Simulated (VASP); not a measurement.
# ZnSe in VASP: relaxation of the atoms with PBEsol

Aim: the relaxation of the atoms of ZnSe with PBEsol.

Everything below comes from runs of VASP 6.6.1. Logs are shortened: lines on timing, memory, paths and dates and some standing lists are left out, and cuts for length are marked.

**1. The cell of the first run**

The cell holds a slab with vacuum, 6 atoms: a = 3.983 Å, b = 3.983 Å, c = 24.042 Å, α = 90.00°, β = 90.00°, γ = 90.00°.

**2. Relaxation of the atoms, PBEsol**

INCAR

```
  PREC = Accurate
  ENCUT = 520
  EDIFF = 1E-6
  ISMEAR = 0
  SIGMA = 0.05
  LREAL = False
  LASPH = True
  NELM = 60
  ALGO = Normal
  ISIF = 2
  LWAVE = False
  LCHARG = False
  LDIPOL = True
  IDIPOL = 3
  DIPOL = 0.5 0.5 0.500
  GGA = PS
  IBRION = 2
  NSW = 90
  EDIFFG = -0.03
  KPAR = 2
```

KPOINTS

```
Automatic mesh
0
Gamma
  7 7 1
```

POSCAR

```
ZnSe
1.0
    3.9832742426      0.0000000000      0.0000000000
    0.0000000000      3.9832742426      0.0000000000
    0.0000000000      0.0000000000     24.0415005706
Se Zn
3 3
Selective dynamics
Direct
    0.0000000000      0.5000000000      0.3535553022  F F F
    0.5000000000      0.0000000000      0.4707110604  F F F
    0.0000000000      0.5000000000      0.5878668187  T T T
    0.5000000000      0.5000000000      0.4121331813  F F F
    0.0000000000      0.0000000000      0.5292889396  T T T
    0.5000000000      0.5000000000      0.6464446978  T T T
```

Potentials or basis: VASP PAW PBE potentials, release 64 (Se, Zn).

Run with:

```bash
$ cat potpaw_PBE.64/Se/POTCAR potpaw_PBE.64/Zn/POTCAR > POTCAR
$ mpirun -np 2 vasp_std > vasp.out
```

OUTCAR:

```text
PREC = Accurate
   ENCUT = 520
   EDIFF = 1E-6
   ISMEAR = 0
   LREAL = False
   LASPH = True
   NELM = 60
   ISIF = 2
   GGA = PS
   IBRION = 2
   NSW = 90
   EDIFFG = -0.03

 ion  position               nearest neighbor table
   1  0.000  0.500  0.354-   4 2.44   4 2.44
   2  0.500  0.000  0.471-   4 2.44   4 2.44   5 2.44   5 2.44
   3  0.000  0.500  0.588-   5 2.44   6 2.44   5 2.44   6 2.44
   4  0.500  0.500  0.412-   1 2.44   2 2.44   2 2.44   1 2.44
   5  0.000  0.000  0.529-   3 2.44   3 2.44   2 2.44   2 2.44
   6  0.500  0.500  0.646-   3 2.44   3 2.44

  LATTYP: Found a simple tetragonal cell.
 ALAT       =     3.9832742426
 C/A-ratio  =     6.0356126911

  Lattice vectors:

 A1 = (   3.9832742426,   0.0000000000,   0.0000000000)
 A2 = (   0.0000000000,   3.9832742426,   0.0000000000)
 A3 = (   0.0000000000,   0.0000000000,  24.0415005706)

Analysis of symmetry for initial positions (statically):
=====================================================================
 Subroutine PRICEL returns:
 Original cell was already a primitive cell.

 Routine SETGRP: Setting up the symmetry group for a
 simple tetragonal supercell.

 Subroutine GETGRP returns: Found  4 space group operations
 (whereof  4 operations were pure point group operations)
 out of a pool of 16 trial point group operations.

The static configuration has the point symmetry C_2v.

Analysis of symmetry for dynamics (positions and initial velocities):
=====================================================================
 Subroutine PRICEL returns:
 Original cell was already a primitive cell.

 Routine SETGRP: Setting up the symmetry group for a
 simple tetragonal supercell.

 Subroutine GETGRP returns: Found  4 space group operations
 (whereof  4 operations were pure point group operations)
 out of a pool of 16 trial point group operations.

The dynamic configuration has the point symmetry C_2v.

Analysis of constrained symmetry for selective dynamics:
=====================================================================
 Subroutine PRICEL returns:
 Original cell was already a primitive cell.

 Routine SETGRP: Setting up the symmetry group for a
 simple tetragonal supercell.

 Subroutine GETGRP returns: Found  4 space group operations
 (whereof  4 operations were pure point group operations)
 out of a pool of 16 trial point group operations.

The constrained configuration has the point symmetry C_2v.

 Subroutine INISYM returns: Found  4 space group operations
 (whereof  4 operations are pure point group operations),
 and found     1 'primitive' translations

----------------------------------------------------------------------------------------

                                     Primitive cell

  volume of cell :     381.4538

  direct lattice vectors                    reciprocal lattice vectors
     3.983274243  0.000000000  0.000000000     0.251049749  0.000000000  0.000000000
     0.000000000  3.983274243  0.000000000     0.000000000  0.251049749  0.000000000
     0.000000000  0.000000000 24.041500571     0.000000000  0.000000000  0.041594741

  length of vectors
     3.983274243  3.983274243 24.041500571     0.251049749  0.251049749  0.041594741

  position of ions in fractional coordinates (direct lattice)
     0.000000000  0.500000000  0.353555302
     0.500000000  0.000000000  0.470711060
     0.000000000  0.500000000  0.587866819
     0.500000000  0.500000000  0.412133181
     0.000000000  0.000000000  0.529288940
     0.500000000  0.500000000  0.646444698

  ion indices of the primitive-cell ions
   primitive index   ion index
                 1           1
                 2           2
                 3           3
                 4           4
                 5           5
                 6           6

----------------------------------------------------------------------------------------

 KPOINTS: Automatic mesh

Automatic generation of k-mesh.
 Grid dimensions read from file:
 generate k-points for:    7    7    1

 Generating k-lattice:

  Cartesian coordinates                     Fractional coordinates (reciprocal lattice)
     0.035864250  0.000000000  0.000000000     0.142857143  0.000000000  0.000000000
     0.000000000  0.035864250  0.000000000     0.000000000  0.142857143  0.000000000
     0.000000000  0.000000000  0.041594741     0.000000000  0.000000000  1.000000000

  Length of vectors
     0.035864250  0.035864250  0.041594741

  Shift w.r.t. Gamma in fractional coordinates (k-lattice)
     0.000000000  0.000000000  0.000000000

 Subroutine IBZKPT returns following result:
 ===========================================

 Found     16 irreducible k-points:

 Following reciprocal coordinates:
            Coordinates               Weight
  0.000000  0.000000  0.000000      1.000000
  0.142857  0.000000  0.000000      2.000000
  0.000000  0.142857  0.000000      2.000000
  0.285714  0.000000  0.000000      2.000000
  0.000000  0.285714  0.000000      2.000000
  0.428571  0.000000  0.000000      2.000000
[... 8 lines left out ...]
 -0.285714  0.428571  0.000000      4.000000
  0.428571  0.428571  0.000000      4.000000
   k-points           NKPTS =     16   k-points in BZ     NKDIM =     16   number of bands    NBANDS=     32
   number of dos      NEDOS =    301   number of ions     NIONS =      6
   total plane-waves  NPLWV = 162000
   dimension x,y,z NGX =    30 NGY =   30 NGZ =  180
   dimension x,y,z NGXF=    60 NGYF=   60 NGZF=  360
   ions per type =               3   3
   NGX,Y,Z   is equivalent  to a cutoff of  12.52, 12.52, 12.45 a.u.
   NGXF,Y,Z  is equivalent  to a cutoff of  25.04, 25.04, 24.89 a.u.
 SYSTEM =  unknown system
   PREC   = accura    normal or accurate (medium, high low for compatibility)
   ISTART =      0    job   : 0-new  1-cont  2-samecut
   ICHARG =      2    charge: 1-file 2-atom 10-const
   ISPIN  =      1    spin polarized calculation?
   LNONCOLLINEAR =      F non collinear calculations
   LSORBIT =      F    spin-orbit coupling
   LASPH  =      T    aspherical Exc in radial PAW
   ENCUT  =  520.0 eV  38.22 Ry    6.18 a.u.   7.41  7.41 44.70*2*pi/ulx,y,z
   NELM   =     60;   NELMIN=  2; NELMDL= -5     # of ELM steps
   EDIFF  = 0.1E-05   stopping-criterion for ELM
   LREAL  =      F    real-space projection
   EDIFFG = -.3E-01   stopping-criterion for IOM
   NSW    =     90    number of steps for IOM
   IBRION =      2    ionic relax: 0-MD 1-quasi-New 2-CG
   NFREE  =      1    steps in history (QN), initial steepest desc. (CG)
   ISIF   =      2    stress and relaxation
   ISYM   =      2    0-nonsym 1-usesym 2-fastsym
   POTIM  = 0.5000    time-step for ionic-motion
   TEBEG  =    0.0;   TEEND  =   0.0 temperature during run
   PSTRESS=    0.0 pullay stress
   NELECT =      54.0000    total number of electrons
   NUPDOWN=      -1.0000    fix difference up-down
   EMIN   =  10.00;   EMAX   =-10.00  energy-range for DOS
   EFERMI =   0.00;   METHOD = LEGACY
   ISMEAR =     0;   SIGMA  =   0.05  broadening in eV -4-tet -1-fermi 0-gaus
   EFERMI_NEDOS =   21; number of points for ismear=-14 and -15
   IALGO  =     38    algorithm
   IMIX   =      4    mixing-type and parameters
     AMIX     =   0.40;   BMIX     =  1.00
     AMIX_MAG =   1.60;   BMIX_MAG =  1.00
  volume/ion in A,a.u.               =      63.58       429.03
  Fermi-wavevector in a.u.,A,eV,Ry     =   0.853216  1.612344  9.904725  0.727977
  Thomas-Fermi vector in A             =   1.969624
   LORBIT       =      0    0 simple, 1 ext, 2 COOP (PROOUT), +10 PAW based schemes
   GGA     = PS    functional components
   LHFCALC =     F    Hartree Fock is set to
   AEXX    =    0.0000 exact exchange contribution
   IVDW    =     0    specifies the selected vdW correction
   LEPSILON=     F    determine dielectric tensor
   LRPA    =     F    only Hartree local field effects (RPA)
 conjugate gradient relaxation of ions
 non-spin polarized calculation
 Gauss-broadening in eV      SIGMA  =   0.05
  energy-cutoff  :      520.00
  volume of cell :      381.45
 maximum number of plane-waves:     10369
 NGX is ok and might be reduce to    30

--------------------------------------- Ionic step        1  -------------------------------------------

 number of electron      54.0000032 magnetization

 Free energy of the ion-electron system (eV)
  ---------------------------------------------------
  ext. energy  EPLUGINS =         0.00000000
  ---------------------------------------------------
  free energy    TOTEN  =       -16.88539357 eV

  energy without entropy =      -16.88139221  energy(sigma->0) =      -16.88339289

------------------------ aborting loop because EDIFF is reached ----------------------------------------

  FORCE on cell =-STRESS in cart. coord.  units (eV):
  Direction    XX          YY          ZZ          XY          YZ          ZX
  --------------------------------------------------------------------------------------
  -------------------------------------------------------------------------------------
  Total       -1.3312655     -1.1156483     -0.2210789      0.0000000      0.0000000      0.0000000
  in kB       -5.5915636     -4.6859311     -0.9285726      0.0000000      0.0000000      0.0000000
  external PRESSURE =      -3.7353558 kB  Pullay stress =       0.0000000 kB
[... 145 lines left out ...]
  energy  without entropy=      -16.9340468248  energy(sigma->0) =      -16.93560630

--------------------------------------- Ionic step        5  -------------------------------------------

 number of electron      54.0000034 magnetization

 dipolmoment           0.000000      0.000000     -0.219521 electrons x Angstroem

 Free energy of the ion-electron system (eV)
  ---------------------------------------------------
  ext. energy  EPLUGINS =         0.00000000
  ---------------------------------------------------
  free energy    TOTEN  =       -16.93730361 eV

  energy without entropy =      -16.93416061  energy(sigma->0) =      -16.93573211

 E-fermi :  -2.5447     XC(G=0):  -4.0822

 val. band max:       -2.5506220573   @ k =   0.0000   0.0000   0.0000
 cond. band min:      -2.5038083829   @ k =   0.2857   0.1429   0.0000
 fundamental gap:      0.0468136744
 Fermi energy:        -2.5447433412

 k-point     1 :       0.0000    0.0000    0.0000
  band No.  band energies     occupation
      1     -16.8356      2.00000
      2     -16.0434      2.00000
      3     -14.3115      2.00000
      4     -10.4271      2.00000
      5     -10.3874      2.00000
      6     -10.1474      2.00000
[... 549 lines left out ...]
     31       0.6659      0.00000
     32       1.8484      0.00000

------------------------ aborting loop because EDIFF is reached ----------------------------------------

 vacuum level on the upper side and lower side of the slab       (xc-potential included)        -1.315         1.147

  FORCE on cell =-STRESS in cart. coord.  units (eV):
  Direction    XX          YY          ZZ          XY          YZ          ZX
  --------------------------------------------------------------------------------------
  -------------------------------------------------------------------------------------
  Total       -0.3187953     -1.6500360     -0.1194661      0.0000000      0.0000000      0.0000000
  in kB       -1.3389997     -6.9304594     -0.5017799      0.0000000      0.0000000      0.0000000
  external PRESSURE =      -2.9237463 kB  Pullay stress =       0.0000000 kB

 VOLUME and BASIS-vectors are now :
 -----------------------------------------------------------------------------
  energy-cutoff  :      520.00
  volume of cell :      381.45
      direct lattice vectors                 reciprocal lattice vectors
     3.983274243  0.000000000  0.000000000     0.251049749  0.000000000  0.000000000
     0.000000000  3.983274243  0.000000000     0.000000000  0.251049749  0.000000000
     0.000000000  0.000000000 24.041500571     0.000000000  0.000000000  0.041594741
[... 12 lines left out ...]
  FREE ENERGIE OF THE ION-ELECTRON SYSTEM (eV)
  ---------------------------------------------------
  free  energy   TOTEN  =       -16.9373036101 eV

  energy  without entropy=      -16.9341606059  energy(sigma->0) =      -16.93573211

 reached required accuracy - stopping structural energy minimisation

 vacuum level on the upper side and lower side of the slab         1.313         3.830
```

Wall time 5.5 min (2 MPI ranks of Intel Xeon Platinum 8488C (Sapphire Rapids), shared host); peak memory 0.49 GiB.

What came out:

```
Free energy               : -16.9373 eV
Energy gained by relaxing : 8.7 meV/atom
Ionic steps               : 5
Band gap on the k mesh    : 0.05 eV (least direct gap 0.11 eV)
```

Step by step:
```
step  energy change (eV)  largest force on free atoms (eV/Å)  pressure (GPa)
   1              0.0000                              0.7175           -0.37
   2             -0.0354                              0.4130           -0.35
   3             -0.0517                              0.0516           -0.30
   4             -0.0518                              0.0369           -0.29
   5             -0.0519                              0.0242           -0.29
```

Final structure:
```
Se Zn
1.0
     3.98327    0.00000    0.00000
     0.00000    3.98327    0.00000
     0.00000    0.00000   24.04150
Se Zn
3 3
Direct
  0.00000 0.50000 0.35356
  0.50000 0.00000 0.47071
  0.00000 0.50000 0.59065
  0.50000 0.50000 0.41213
  0.00000 0.00000 0.52587
  0.50000 0.50000 0.64549
```

Levels at points of the mesh, in eV from the valence-band top:
```csv
k point,band 23,band 24,band 25,band 26,band 27,band 28,band 29,band 30,band 31,band 32
"(0.00, 0.00, 0.00)",-1.86,-1.63,-1.45,-0.26,0.00,0.30,1.90,2.36,2.81,3.40
```

Caveat: semilocal functionals underestimate gaps, and a narrow one can read as zero; the PAW data sets were made with another functional, which shifts forces and pressure a little.
